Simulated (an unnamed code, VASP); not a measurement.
# FeSi53 in VASP and in the unnamed code

```xyz
54
Lattice="0.0000 8.1407 8.1407 8.1407 0.0000 8.1407 8.1407 8.1407 0.0000" Properties=species:S:1:pos:R:3 pbc="T T T"
Fe    4.0693    4.0721    4.0724
Si    6.7714    6.7747    4.0875
Si    9.5074    9.5102    4.0875
Si    6.7715    4.0871    6.7750
Si    9.4961    6.7853    6.7855
Si   12.1944    9.5098    6.7751
Si    9.5073    4.0872    9.5104
Si   12.1943    6.7746    9.5101
Si   14.9223    9.5000    9.5005
Si    4.0845    6.7748    6.7750
Si    6.7827    9.4993    6.7858
Si    9.5075   12.1974    6.7748
Si    6.7826    6.7855    9.4995
Si    9.4961    9.4990    9.4995
Si   12.2096   12.2126    9.4994
Si    9.5074    6.7743   12.1977
Si   12.2095    9.4991   12.2130
Si   14.9234   12.2127   12.2130
Si    4.0844    9.5100    9.5103
Si    6.7714   12.1975    9.5105
Si    9.4969   14.9251    9.5003
Si    6.7714    9.5101   12.1979
Si    9.4958   12.2125   12.2129
Si   12.2097   14.9261   12.2128
Si    9.4969    9.4998   14.9256
Si   12.2097   12.2125   14.9264
Si   14.9225   14.9252   14.9256
Si    2.7706    2.7732    2.7734
Si    5.3676    5.3712    2.7733
Si    8.1394    8.1423    2.7177
Si    5.3678    2.7732    5.3716
Si    8.1436    5.4286    5.4289
Si   10.8530    8.1376    5.4290
Si    8.1394    2.7172    8.1428
Si   10.8529    5.4286    8.1378
Si   13.5646    8.1423    8.1426
Si    2.7707    5.3710    5.3713
Si    5.4258    8.1472    5.4291
Si    8.1351   10.8559    5.4290
Si    5.4258    5.4288    8.1473
Si    8.1394    8.1422    8.1425
Si   10.8528   10.8556    8.1474
Si    8.1349    5.4287   10.8561
Si   10.8528    8.1468   10.8561
Si   13.5650   10.8573   10.8577
Si    2.7142    8.1422    8.1427
Si    5.4258   10.8559    8.1380
Si    8.1393   13.5670    8.1425
Si    5.4258    8.1377   10.8562
Si    8.1437   10.8557   10.8561
Si   10.8542   13.5679   10.8576
Si    8.1393    8.1422   13.5674
Si   10.8541   10.8572   13.5683
Si   13.5650   13.5680   13.5683
```

Alike in both runs: task single point; functional PBE; k mesh 1 × 1 × 1; occupations gaussian, width 0.05 eV; collinear spin.

```csv
,VASP,unnamed code
version,VASP 6.6.1,unnamed code
potentials or method,"VASP PAW PBE potentials, release 64 (Fe, Si)","scalar-relativistic, plane waves, PAW"
plane-wave cutoff (eV),520,420
valence electrons in the cell,220,228
```

|  | VASP | unnamed code | unnamed code less VASP |
| --- | --- | --- | --- |
| gap on the k mesh at the Fermi level (eV) | 0.99 | 0.98 | -0.003 |
| rms of the force components (eV/Å) | 0.004 | 0.001 | -0.0032 |

Atom by atom the forces differ by 0.004 eV/Å (rms over components). VASP's potentials hold 220 valence electrons a cell and the unnamed code's 228, so a difference there can come from the potentials and not from the codes.

How long it took:

|  | VASP | unnamed code |
| --- | --- | --- |
| wall time | not given | 17 s |
| run on | 1 core | 4 threads |
| processor | Intel Xeon 6975P-C (Granite Rapids) | AMD EPYC 9R45 (Zen 5) |
| launch command | `mpirun -np 1 vasp_gam > vasp.out` | `dft run input.yaml --threads 4 --pin off --max-ram 10240MiB --backend cpu --events-out ev --progress --plain --runs-dir out` |

Each run was timed once on a shared host, so it is rough. A run may also have computed things that aren't shown. The unnamed code was a development build. These times show the scale of the cost.
